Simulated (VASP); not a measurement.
# GaN in VASP: single point with PBEsol+D4

Aim: the single point of GaN with PBEsol+D4.

Everything below comes from runs of VASP 6.6.1. Logs are shortened: lines on timing, memory, paths and dates and some standing lists are left out, and cuts for length are marked.

## (1) The cell of the first run

The cell holds a slab with vacuum, 2 atoms: a = 3.184 Å, b = 3.184 Å, c = 21.400 Å, α = 90.00°, β = 90.00°, γ = 120.00°.

## (2) Single point, PBEsol+D4

INCAR reads:

```
PREC = Accurate
ENCUT = 520
EDIFF = 1E-6
ISMEAR = 0
SIGMA = 0.04
LREAL = False
LASPH = True
NELM = 120
ALGO = Normal
ISIF = 2
LWAVE = False
LCHARG = True
LDIPOL = True
IDIPOL = 3
DIPOL = 0.5 0.5 0.659
GGA = PS
IVDW = 13
LELF = True
LVHAR = True
LVACPOTAV = True
NBANDS = 16
GGA_COMPAT = False
NELMDL = -8
```

KPOINTS reads:

```
regular mesh
0
Gamma
  12 12 1
```

POSCAR reads:

```
GaN
1.0
    3.1835515776      0.0000000000      0.0000000000
   -1.5917757888      2.7570365405      0.0000000000
    0.0000000000      0.0000000000     21.4000000000
Ga N
1 1
Direct
    0.3333333333      0.6666666667      0.6587762661
    0.6666666667      0.3333333333      0.6595969803
```

Potentials or basis: VASP PAW PBE potentials, release 64 (Ga_d, N).

Run with:

```bash
$ cat potpaw_PBE.64/Ga_d/POTCAR potpaw_PBE.64/N/POTCAR > POTCAR
$ mpirun -np 1 vasp_std > vasp.out
```

OUTCAR:

```text
PREC = Accurate
   ENCUT = 520
   EDIFF = 1E-6
   ISMEAR = 0
   LREAL = False
   LASPH = True
   NELM = 120
   ISIF = 2
   GGA = PS
   IVDW = 13
   NELMDL = -8

 ion  position               nearest neighbor table
   1  0.333  0.667  0.659-   2 1.84   2 1.84   2 1.84
   2  0.667  0.333  0.660-   1 1.84   1 1.84   1 1.84

  LATTYP: Found a hexagonal cell.
 ALAT       =     3.1835515776
 C/A-ratio  =     6.7220522358

  Lattice vectors:

 A1 = (   3.1835515776,   0.0000000000,   0.0000000000)
 A2 = (  -1.5917757888,   2.7570365405,   0.0000000000)
 A3 = (   0.0000000000,   0.0000000000,  21.4000000000)

Analysis of symmetry for initial positions (statically):
=====================================================================
 Subroutine PRICEL returns:
 Original cell was already a primitive cell.

 Routine SETGRP: Setting up the symmetry group for a
 hexagonal supercell.

 Subroutine GETGRP returns: Found  6 space group operations
 (whereof  6 operations were pure point group operations)
 out of a pool of 24 trial point group operations.

The static configuration has the point symmetry C_3v.

Analysis of symmetry for dynamics (positions and initial velocities):
=====================================================================
 Subroutine PRICEL returns:
 Original cell was already a primitive cell.

 Routine SETGRP: Setting up the symmetry group for a
 hexagonal supercell.

 Subroutine GETGRP returns: Found  6 space group operations
 (whereof  6 operations were pure point group operations)
 out of a pool of 24 trial point group operations.

The dynamic configuration has the point symmetry C_3v.

 Subroutine INISYM returns: Found  6 space group operations
 (whereof  6 operations are pure point group operations),
 and found     1 'primitive' translations

----------------------------------------------------------------------------------------

                                     Primitive cell

  volume of cell :     187.8314

  direct lattice vectors                    reciprocal lattice vectors
     3.183551578  0.000000000  0.000000000     0.314114590  0.181354143  0.000000000
    -1.591775789  2.757036541  0.000000000     0.000000000  0.362708287  0.000000000
     0.000000000  0.000000000 21.400000000     0.000000000  0.000000000  0.046728972

  length of vectors
     3.183551578  3.183551578 21.400000000     0.362708287  0.362708287  0.046728972

[... 78 lines left out ...]
   IBRION =     -1    ionic relax: 0-MD 1-quasi-New 2-CG
   NFREE  =      0    steps in history (QN), initial steepest desc. (CG)
   ISIF   =      2    stress and relaxation
   ISYM   =      2    0-nonsym 1-usesym 2-fastsym
   POTIM  = 0.5000    time-step for ionic-motion
   TEBEG  =    0.0;   TEEND  =   0.0 temperature during run
   PSTRESS=    0.0 pullay stress
   NELECT =      18.0000    total number of electrons
   NUPDOWN=      -1.0000    fix difference up-down
   EMIN   =  10.00;   EMAX   =-10.00  energy-range for DOS
   EFERMI =   0.00;   METHOD = LEGACY
   ISMEAR =     0;   SIGMA  =   0.04  broadening in eV -4-tet -1-fermi 0-gaus
   EFERMI_NEDOS =   21; number of points for ismear=-14 and -15
   IALGO  =     38    algorithm
   IMIX   =      4    mixing-type and parameters
     AMIX     =   0.40;   BMIX     =  1.00
     AMIX_MAG =   1.60;   BMIX_MAG =  1.00
  volume/ion in A,a.u.               =      93.92       633.77
  Fermi-wavevector in a.u.,A,eV,Ry     =   0.749163  1.415713  7.636203  0.561245
  Thomas-Fermi vector in A             =   1.845619
   LORBIT       =      0    0 simple, 1 ext, 2 COOP (PROOUT), +10 PAW based schemes
   GGA     = PS    functional components
   LHFCALC =     F    Hartree Fock is set to
   AEXX    =    0.0000 exact exchange contribution
   IVDW    =    13    specifies the selected vdW correction
   LEPSILON=     F    determine dielectric tensor
   LRPA    =     F    only Hartree local field effects (RPA)
 non-spin polarized calculation
 Gauss-broadening in eV      SIGMA  =   0.04
  energy-cutoff  :      520.00
  volume of cell :      187.83
 maximum number of plane-waves:      5093
 NGX is ok and might be reduce to    24
   NGX = 11   NGY = 11   NGZ = 79

 dipolmoment           0.000000      0.000000     -0.000001 electrons x Angstroem

 number of electron      17.9999999 magnetization

 dipolmoment           0.000000      0.000000      0.005084 electrons x Angstroem

 Free energy of the ion-electron system (eV)
  ---------------------------------------------------
  ext. energy  EPLUGINS =         0.00000000
  ---------------------------------------------------
  free energy    TOTEN  =       -12.25457833 eV

  energy without entropy =      -12.25457833  energy(sigma->0) =      -12.25457833

 E-fermi :  -3.9527     XC(G=0):  -2.0814

 val. band max:       -4.1481775742   @ k =   0.3333   0.3333   0.0000
 cond. band min:      -1.8172815546   @ k =   0.0000   0.0000   0.0000
 fundamental gap:      2.3308960196
 Fermi energy:        -3.9526631549

 k-point     1 :       0.0000    0.0000    0.0000
  band No.  band energies     occupation
      1     -19.5033      2.00000
      2     -17.4659      2.00000
      3     -17.4659      2.00000
      4     -17.1768      2.00000
      5     -17.1768      2.00000
      6     -16.5152      2.00000
[... 338 lines left out ...]
      3     -17.2913      2.00000
      4     -17.2348      2.00000
      5     -17.1358      2.00000
      6     -14.9341      2.00000
[... 8 lines left out ...]
     15       7.2560      0.00000
     16       7.5982      0.00000

------------------------ aborting loop because EDIFF is reached ----------------------------------------

  DFT-D4 for vdW energy calculation

  Edisp (eV):   -0.15102

  FORCE on cell =-STRESS in cart. coord.  units (eV):
  Direction    XX          YY          ZZ          XY          YZ          ZX
  --------------------------------------------------------------------------------------
  -------------------------------------------------------------------------------------
  Total      -0.33003    -0.33003    -0.01675     0.00000     0.00000     0.00000
  in kB      -2.81511    -2.81511    -0.14289     0.00000     0.00000     0.00000
  external pressure =       -1.92 kB  Pullay stress =        0.00 kB

 VOLUME and BASIS-vectors are now :
 -----------------------------------------------------------------------------
  energy-cutoff  :      520.00
  volume of cell :      187.83
      direct lattice vectors                 reciprocal lattice vectors
     3.183551578  0.000000000  0.000000000     0.314114590  0.181354143  0.000000000
    -1.591775789  2.757036541  0.000000000     0.000000000  0.362708287  0.000000000
     0.000000000  0.000000000 21.400000000     0.000000000  0.000000000  0.046728972

 POSITION                                       TOTAL-FORCE (eV/Angst)
 -----------------------------------------------------------------------------------
     -0.00000      1.83802     14.09781        -0.000000     -0.000000      0.067772
      1.59178      0.91901     14.11538         0.000000      0.000000     -0.067772
 -----------------------------------------------------------------------------------
    total drift:                                0.000006     -0.000003     -0.000428

  FREE ENERGIE OF THE ION-ELECTRON SYSTEM (eV)
  ---------------------------------------------------
  free  energy   TOTEN  =       -12.4056004739 eV

  energy  without entropy=      -12.4056004739  energy(sigma->0) =      -12.40560047

 vacuum level on the upper side and lower side of the slab         1.294         1.189
```

OSZICAR:

```text
N       E                     dE             d eps       ncg     rms          rms(c)
DAV:   1     0.119227801768E+03    0.11923E+03   -0.78327E+03   608   0.936E+02
DAV:   2     0.450674279832E+01   -0.11472E+03   -0.10584E+03   792   0.228E+02
DAV:   3    -0.140909412190E+02   -0.18598E+02   -0.18372E+02   672   0.894E+01
[... 19 lines left out ...]
DAV:  23    -0.122545660025E+02    0.11988E-04   -0.34518E-05   816   0.742E-02    0.219E-02
DAV:  24    -0.122545674226E+02   -0.14200E-05   -0.20931E-05   800   0.474E-02    0.683E-03
DAV:  25    -0.122545749917E+02   -0.75691E-05   -0.10251E-05   784   0.333E-02    0.507E-03
DAV:  26    -0.122545778239E+02   -0.28322E-05   -0.18304E-06   680   0.839E-03    0.631E-03
DAV:  27    -0.122545783304E+02   -0.50649E-06   -0.58086E-07   488   0.906E-03
   1 F= -.12405600E+02 E0= -.12405600E+02  d E =-.131930E-13
```

stdout:

```text
POSCAR found type information on POSCAR GaN
 POSCAR found :  2 types and       2 ions
 scaLAPACK will be used
 -----------------------------------------------------------------------------
|                                                                             |
[... 23 lines left out ...]
|     field-free region was found. Please increase the size of  your cell     |
|     in the dimension of the dipole correction to obtain accurate            |
|     workfunction values.                                                    |
|                                                                             |
 -----------------------------------------------------------------------------
```

Run time: 97 s. Hardware: 1 thread of Intel Xeon (Emerald Rapids), shared host; peak memory 0.3 GiB.

What came out:

```yaml
Free_energy: -12.4056 eV
Largest_force: 0.068 eV/Å
Band_gap_on_the_k_mesh: 2.33 eV (least direct gap 2.59 eV)
Dispersion_energy_per_atom: -0.076 eV
```

Forces in eV/Å, atoms in the order of the input:
```
Ga   0.000  0.000  0.068
N    0.000  0.000 -0.068
```

Caveat: the PAW data sets were made with another functional, which shifts forces and pressure a little.
